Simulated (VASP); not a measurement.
Wanted: the native input for a VASP 6.6.1 run.

```yaml
Task: single point
Functional: PBEsol
Potentials_or_basis: VASP PAW PBE potentials, release 64 (Se)
Cutoff: 500 eV
k_mesh: 6 × 6 × 6
Occupations: gaussian, width 0.01 eV
Spin: no spin polarisation
Dipole_correction: no
Further_INCAR_settings: ALGO = Normal; EDIFF = 1e-06; NBANDS = 16
```

The structure of Se lies in POSCAR:

```
Se
1.0
    3.9972952704      0.0000000000      0.0000000000
   -1.9986476352      3.4617592506      0.0000000000
    0.0000000000      0.0000000000      5.1534404975
Se
3
Direct
    0.2487243637      0.0000000000      0.3333333333
    0.0000000000      0.2487243637      0.6666666667
    0.7512756363      0.7512756363      0.0000000000
```

This cell differs from its parent crystal: in-plane strain -0.01.

One way to write it, as run:

INCAR

```
PREC = Accurate
ENCUT = 500
EDIFF = 1E-6
ISMEAR = 0
SIGMA = 0.01
LREAL = F
LASPH = T
NELM = 120
ALGO = Normal
ISIF = 2
LWAVE = F
LCHARG = T
GGA = PS
LELF = T
LVHAR = T
NBANDS = 16
GGA_COMPAT = F
```

KPOINTS

```
Automatic mesh
0
Gamma
  6 6 6
```

Potentials or basis: VASP PAW PBE potentials, release 64 (Se).

Run with:

```sh
$ cat potpaw_PBE.64/Se/POTCAR > POTCAR
$ mpirun -np 1 vasp_std > vasp.out
```

Results of the run:

```json
{"Pressure": "0.8 GPa", "Largest force": "0.124 eV/Å", "Band gap on the k mesh": "0.32 eV"}
```

Caveat: the cell differs from its parent crystal (in-plane strain -0.01); the PAW data sets were made with another functional, which shifts forces and pressure a little.

It took 33 s on 1 thread of Intel Xeon 8481C (shared host), peak memory 0.19 GiB.
